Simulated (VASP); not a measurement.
# Si (Cm) in VASP: single point with LDA

Aim: the single point of Si with LDA.

Everything below comes from runs of VASP 6.6.1. Logs are shortened: lines on timing, memory, paths and dates and some standing lists are left out, and cuts for length are marked.

**1. The cell of the first run**

It takes space group Cm (No. 8, monoclinic). The conventional cell has a = 6.585 Å, b = 3.802 Å, c = 12.589 Å, α = 90.00°, β = 92.50°, γ = 90.00°. Within 3.1 Å of Si (site symmetry m) lie 4 Si at 2.33 to 2.41 Å. Si (site symmetry m) has 4 Si at 2.33 to 2.35 Å within 3.1 Å. Within 3.1 Å of Si (site symmetry m) lie 4 Si at 2.33 to 2.35 Å. Si (site symmetry m) has 4 Si at 2.33 to 2.35 Å within 3.1 Å. Si (site symmetry m) has 4 Si at 2.33 to 2.41 Å within 3.1 Å. Within 3.1 Å of Si (site symmetry m) lie 4 Si at 2.33 to 2.35 Å. Within 3.1 Å of Si (site symmetry m) lie 4 Si at 2.33 to 2.35 Å. Si (site symmetry m) has 4 Si at 2.33 to 2.35 Å within 3.1 Å.

**2. Single point, LDA (the part above a cut slid along it)**

INCAR

```
  PREC = Accurate
  ENCUT = 520
  EDIFF = 1E-6
  ISMEAR = 0
  SIGMA = 0.03
  LREAL = False
  LASPH = True
  NELM = 60
  ALGO = Normal
  ISIF = 2
  LWAVE = False
  LCHARG = False
  NBANDS = 26
```

KPOINTS

```
regular mesh
0
Gamma
  10 10 3
```

POSCAR

```
Si
1.0
   -3.8016851185      0.0000000000      0.0000000000
   -1.9008425592     -3.2923558898      0.0000000000
   -0.4752106398     -0.2743629908     12.5773876662
Si
8
Direct
    0.2577901648      0.2577901648      0.9065180230
    0.2994568314      0.2994568314      0.4065180230
    0.6536234981      0.6536234981      0.1565180230
    0.6119568314      0.6119568314      0.6565180230
    0.3255431686      0.3255431686      0.0934819770
    0.2838765019      0.2838765019      0.5934819770
    0.6380431686      0.6380431686      0.3434819770
    0.5963765019      0.5963765019      0.8434819770
```

Potentials or basis: VASP PAW LDA potentials, release 64 (Si).

Started as:

```console
cat potpaw_LDA.64/Si/POTCAR > POTCAR
mpirun -np 1 vasp_std > vasp.out
```

OUTCAR:

```text
PREC = Accurate
   ENCUT = 520
   EDIFF = 1E-6
   ISMEAR = 0
   LREAL = False
   LASPH = True
   NELM = 60
   ISIF = 2

 ion  position               nearest neighbor table
   1  0.258  0.258  0.907-   8 2.33   8 2.33   8 2.33   5 2.41
   2  0.299  0.299  0.407-   7 2.33   7 2.33   7 2.33   6 2.35
   3  0.654  0.654  0.157-   5 2.33   5 2.33   5 2.33   7 2.35
   4  0.612  0.612  0.657-   6 2.33   6 2.33   6 2.33   8 2.35
   5  0.326  0.326  0.093-   3 2.33   3 2.33   3 2.33   1 2.41
   6  0.284  0.284  0.593-   4 2.33   4 2.33   4 2.33   2 2.35
   7  0.638  0.638  0.343-   2 2.33   2 2.33   2 2.33   3 2.35
   8  0.596  0.596  0.843-   1 2.33   1 2.33   1 2.33   4 2.35

  LATTYP: Found a base centered monoclinic cell.
 ALAT       =     6.5847117796
 B/A-ratio  =     0.5773502692
 C/A-ratio  =     1.9119062913
 COS(beta)  =    -0.0435865156

  Lattice vectors:

 A1 = (   3.8016851185,   0.0000000000,   0.0000000000)
 A2 = (   1.9008425592,   3.2923558898,   0.0000000000)
 A3 = (  -0.4752106398,  -0.2743629908,  12.5773876662)

Analysis of symmetry for initial positions (statically):
=====================================================================
 Subroutine PRICEL returns:
 Original cell was already a primitive cell.

 Routine SETGRP: Setting up the symmetry group for a
 base centered monoclinic supercell.

 Subroutine GETGRP returns: Found  2 space group operations
 (whereof  2 operations were pure point group operations)
 out of a pool of  4 trial point group operations.

The static configuration has the point symmetry C_1h.

Analysis of symmetry for dynamics (positions and initial velocities):
=====================================================================
 Subroutine PRICEL returns:
 Original cell was already a primitive cell.

 Routine SETGRP: Setting up the symmetry group for a
 base centered monoclinic supercell.

 Subroutine GETGRP returns: Found  2 space group operations
 (whereof  2 operations were pure point group operations)
 out of a pool of  4 trial point group operations.

The dynamic configuration has the point symmetry C_1h.

 Subroutine INISYM returns: Found  2 space group operations
 (whereof  2 operations are pure point group operations),
[... 108 lines left out ...]
   EDIFF  = 0.1E-05   stopping-criterion for ELM
   LREAL  =      F    real-space projection
   EDIFFG = 0.1E-04   stopping-criterion for IOM
   NSW    =      0    number of steps for IOM
   IBRION =     -1    ionic relax: 0-MD 1-quasi-New 2-CG
   NFREE  =      0    steps in history (QN), initial steepest desc. (CG)
   ISIF   =      2    stress and relaxation
   ISYM   =      2    0-nonsym 1-usesym 2-fastsym
   POTIM  = 0.5000    time-step for ionic-motion
   TEBEG  =    0.0;   TEEND  =   0.0 temperature during run
   PSTRESS=    0.0 pullay stress
   NELECT =      32.0000    total number of electrons
   NUPDOWN=      -1.0000    fix difference up-down
   EMIN   =  10.00;   EMAX   =-10.00  energy-range for DOS
   EFERMI =   0.00;   METHOD = LEGACY
   ISMEAR =     0;   SIGMA  =   0.03  broadening in eV -4-tet -1-fermi 0-gaus
   EFERMI_NEDOS =   21; number of points for ismear=-14 and -15
   IALGO  =     38    algorithm
   IMIX   =      4    mixing-type and parameters
     AMIX     =   0.40;   BMIX     =  1.00
     AMIX_MAG =   1.60;   BMIX_MAG =  1.00
  volume/ion in A,a.u.               =      19.68       132.79
  Fermi-wavevector in a.u.,A,eV,Ry     =   0.962573  1.818999 12.606436  0.926547
  Thomas-Fermi vector in A             =   2.092044
   LORBIT       =      0    0 simple, 1 ext, 2 COOP (PROOUT), +10 PAW based schemes
   GGA     = CA    functional components
   LHFCALC =     F    Hartree Fock is set to
   AEXX    =    0.0000 exact exchange contribution
   IVDW    =     0    specifies the selected vdW correction
   LEPSILON=     F    determine dielectric tensor
   LRPA    =     F    only Hartree local field effects (RPA)
 non-spin polarized calculation
 Gauss-broadening in eV      SIGMA  =   0.03
  energy-cutoff  :      520.00
  volume of cell :      157.42
 maximum number of plane-waves:      4263
   NGX = 15   NGY = 15   NGZ = 47

 number of electron      31.9999998 magnetization

 Free energy of the ion-electron system (eV)
  ---------------------------------------------------
  ext. energy  EPLUGINS =         0.00000000
  ---------------------------------------------------
  free energy    TOTEN  =       -47.46177949 eV

  energy without entropy =      -47.46177949  energy(sigma->0) =      -47.46177949

 E-fermi :   6.3554     XC(G=0):  -9.6733

 val. band max:        6.2182341304   @ k =   0.0000   0.0000   0.0000
 cond. band min:       6.4888671746   @ k =   0.5000   0.5000  -0.0000
 fundamental gap:      0.2706330442
 Fermi energy:         6.3554484566

 k-point     1 :       0.0000    0.0000    0.0000
  band No.  band energies     occupation
      1      -6.1351      2.00000
      2      -5.3420      2.00000
      3      -5.3262      2.00000
      4      -3.8068      2.00000
      5      -1.1055      2.00000
      6       1.8952      2.00000
[... 685 lines left out ...]
     25      10.2224      0.00000
     26      11.1865      0.00000

 [... further k-points ...]

------------------------ aborting loop because EDIFF is reached ----------------------------------------

  FORCE on cell =-STRESS in cart. coord.  units (eV):
  Direction    XX          YY          ZZ          XY          YZ          ZX
  --------------------------------------------------------------------------------------
  -------------------------------------------------------------------------------------
  Total       -0.1625543      0.0497697     -0.6372926     -0.1838779      0.9494043      1.6444164
  in kB       -1.6543811      0.5065264     -6.4859872     -1.8714007      9.6624752     16.7358978
  external PRESSURE =      -2.5446140 kB  Pullay stress =       0.0000000 kB

 VOLUME and BASIS-vectors are now :
 -----------------------------------------------------------------------------
  energy-cutoff  :      520.00
  volume of cell :      157.42
      direct lattice vectors                 reciprocal lattice vectors
    -3.801685119  0.000000000  0.000000000    -0.263041249  0.151866936 -0.006625647
    -1.900842559 -3.292355890  0.000000000     0.000000000 -0.303733871 -0.006625647
    -0.475210640 -0.274362991 12.577387666     0.000000000  0.000000000  0.079507766

 POSITION                                       TOTAL-FORCE (eV/Angst)
 -----------------------------------------------------------------------------------
     -1.90084     -1.09745     11.40163        -0.407137     -0.235060      0.363446
     -1.90084     -1.09745      5.11293        -0.007107     -0.004103      0.000281
     -3.80169     -2.19490      1.96859        -0.094779     -0.054721     -0.010118
     -3.80169     -2.19490      8.25728        -0.090396     -0.052190     -0.016681
     -1.90084     -1.09745      1.17576         0.467944      0.270167     -0.359778
     -1.90084     -1.09745      7.46445         0.008976      0.005182      0.000452
     -3.80169     -2.19490      4.32011         0.073327      0.042335      0.013380
     -3.80169     -2.19490     10.60880         0.049172      0.028390      0.009019
 -----------------------------------------------------------------------------------
    total drift:                               -0.000019     -0.000011     -0.000008

  FREE ENERGIE OF THE ION-ELECTRON SYSTEM (eV)
  ---------------------------------------------------
  free  energy   TOTEN  =       -47.4617794902 eV

  energy  without entropy=      -47.4617794902  energy(sigma->0) =      -47.46177949
```

OSZICAR:

```text
N       E                     dE             d eps       ncg     rms          rms(c)
DAV:   1     0.666302128030E+02    0.66630E+02   -0.12163E+04  4472   0.102E+03
DAV:   2    -0.428299555125E+02   -0.10946E+03   -0.10134E+03  5716   0.152E+02
DAV:   3    -0.484487310058E+02   -0.56188E+01   -0.55341E+01  5884   0.317E+01
DAV:   4    -0.485480967692E+02   -0.99366E-01   -0.99056E-01  5740   0.530E+00
DAV:   5    -0.485502890465E+02   -0.21923E-02   -0.21910E-02  5784   0.748E-01    0.102E+01
DAV:   6    -0.477963908813E+02    0.75390E+00   -0.36362E-01  5144   0.227E+00    0.611E+00
DAV:   7    -0.474631420036E+02    0.33325E+00   -0.72688E-01  4964   0.321E+00    0.442E-01
DAV:   8    -0.474615643635E+02    0.15776E-02   -0.53568E-02  5332   0.105E+00    0.197E-01
DAV:   9    -0.474617539815E+02   -0.18962E-03   -0.13182E-03  6204   0.193E-01    0.118E-01
DAV:  10    -0.474617990109E+02   -0.45029E-04   -0.45247E-04  5120   0.879E-02    0.500E-02
DAV:  11    -0.474617778986E+02    0.21112E-04   -0.73240E-05  5196   0.385E-02    0.139E-02
DAV:  12    -0.474617794186E+02   -0.15200E-05   -0.39814E-06  5694   0.989E-03    0.498E-03
DAV:  13    -0.474617794902E+02   -0.71562E-07   -0.36644E-07  2864   0.288E-03
   1 F= -.47461779E+02 E0= -.47461779E+02  d E =-.191493E-12
```

It took 1.8 min on 1 thread of Intel Xeon 6975P-C (Granite Rapids), shared host; peak memory 0.36 GiB.

What came out:

* Free energy: -47.4618 eV
* Pressure: -0.3 GPa
* Largest force: 0.649 eV/Å
* Band gap on the k mesh: 0.27 eV (least direct gap 1.06 eV)

Forces on the atoms (eV/Å):
```
Si  -0.407 -0.235  0.363
Si  -0.007 -0.004  0.000
Si  -0.095 -0.055 -0.010
Si  -0.090 -0.052 -0.017
Si   0.468  0.270 -0.360
Si   0.009  0.005  0.000
Si   0.073  0.042  0.013
Si   0.049  0.028  0.009
```

Levels at points of the mesh, in eV from the valence-band top:
```csv
k point,band 12,band 13,band 14,band 15,band 16,band 17,band 18,band 19,band 20,band 21
"(0.00, 0.00, 0.00)",-0.91,-0.90,-0.37,-0.04,0.00,1.06,1.74,1.85,1.98,1.99
"(0.50, 0.00, 0.00)",-2.67,-2.53,-2.43,-2.26,-1.49,0.31,0.68,0.82,1.41,1.69
"(0.50, 0.50, 0.00)",-2.66,-2.48,-2.47,-2.21,-1.48,0.27,0.64,0.83,1.26,1.78
```

Caveat: the cell differs from its parent crystal (the part above a cut slid along it).
